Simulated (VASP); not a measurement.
A run of VASP 6.6.1:

INCAR

```
ALGO = Normal
EDIFF = 1E-7
EDIFFG = -0.05
ENCUT = 520
GGA = PS
IBRION = 2
ISIF = 2
ISMEAR = 0
LASPH = T
LCHARG = F
LREAL = F
LWAVE = F
NELM = 100
NSW = 80
PREC = Accurate
SIGMA = 0.01
```

KPOINTS

```
k-points
0
Gamma
  5 5 5
```

File POSCAR:

```
GaP
1.0
    0.0000000000      2.7252500000      2.7252500000
    2.7252500000      0.0000000000      2.7252500000
    2.7252500000      2.7252500000      0.0000000000
Ga P
1 1
Direct
    0.0152157926      0.0293814221     -0.0212862476
    0.2678349059      0.2611987813      0.2341760994
```

Potentials or basis: VASP PAW PBE potentials, release 64 (Ga_d, P).

Launch:

```bash
$ cat potpaw_PBE.64/Ga_d/POTCAR potpaw_PBE.64/P/POTCAR > POTCAR
$ mpirun -np 1 vasp_std > vasp.out
```

Hardware: 1 thread of Intel Xeon 8259CL, with other jobs on the host.

Problem. How long does it take, and how much memory?

Solution. Run time: 2 min on 1 thread of Intel Xeon 8259CL, with other jobs on the host, peak memory 0.19 GiB. Counts: scf iterations 28, k points 63, ion steps 3.
